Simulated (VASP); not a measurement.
Input of a VASP 6.6.1 run:

The input INCAR:

```
ALGO = Normal
EDIFF = 1E-7
EDIFFG = -0.002
ENCUT = 520
GGA = PS
GGA_COMPAT = False
IBRION = 2
ISIF = 2
ISMEAR = 0
LASPH = True
LCHARG = False
LREAL = False
LWAVE = False
NELM = 120
NELMIN = 4
NSW = 60
PREC = Accurate
SIGMA = 0.02
```

The input KPOINTS:

```
k-points
0
Gamma
  10 10 10
```

Contents of POSCAR:

```
GaN
1.0
   -0.0119184693      2.2385779064      2.2648387205
    2.2385779064     -0.0119184693      2.2648387205
    2.2266594371      2.2266594371      0.0000000000
Ga N
1 1
Direct
   -0.0006039471     -0.0006039471      0.0006039471
    0.2506039471      0.2506039471      0.2493960529
```

Potentials or basis: VASP PAW PBE potentials, release 64 (Ga_d, N).

Run with:

```sh
$ cat potpaw_PBE.64/Ga_d/POTCAR potpaw_PBE.64/N/POTCAR > POTCAR
$ mpirun -np 1 vasp_std > vasp.out
```

Predict the band gap on the k mesh.

1.68 eV.

Predict the energy gained by relaxing.

0.0 meV/atom.

Stress tensor (GPa, compression positive):
```
 0.72  1.65  0.00
 1.65  0.72  0.00
 0.00  0.00 -0.78
```

Caveat: the cell differs from its parent crystal (strained cell); the PAW data sets were made with another functional, which shifts forces and pressure a little.

Timing: the PBEsol relaxation behind this (2 atoms in its input) took 45 s of wall time on one MPI rank of virtual AMD Turin. The host was shared with other jobs, which can slow a run.
